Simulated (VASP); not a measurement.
The system is NaI.

```
Na I
1.0
     4.04054    0.00000    0.00000
     0.00000    4.04054    0.00000
     0.00000    0.00000    4.04054
Na I
1 1
Direct
  0.00000 0.00000 0.00000
  0.50000 0.50000 0.50000
```

Program: VASP 6.6.1. Alike in all runs: task single point; potentials or basis VASP PAW PBE potentials, release 64 (Na_pv, I); no spin polarisation; cell as given; smearing gaussian 0.01 eV.

Problem. Order these runs on this cell by their pressure, lowest first.
A. level PBE; k mesh 2 × 2 × 2; cutoff (eV) 500
B. level PBE-based screened hybrid with 5 % exact exchange; k mesh 4 × 4 × 4; cutoff (eV) 400; grid for exact exchange (PRECFOCK) Normal; share of exact exchange 0.05; screening parameter 0.5 1/Å
C. level PBEsol+D3(BJ); k mesh 4 × 4 × 4; cutoff (eV) 500

Solution. C (-1.7 GPa), B (0.4 GPa), A (4.3 GPa).

Caveats: some runs use coarse meshes; the structure was generated, so it needn't be the stable form of NaI; the PAW data sets were made with another functional, which shifts forces and pressure a little (at least some runs).

Time and hardware: 3 timed runs behind this (inputs of 2 atoms) took 5.5 s to 1.7 min of wall time each, on one MPI rank of AMD EPYC 7R13 (Zen 3). Among them: PBE single point, 5.5 s; PBEsol+D3(BJ) single point, 8.1 s. Each time covers all that its run computed. The hosts were shared with other jobs, which can slow a run.
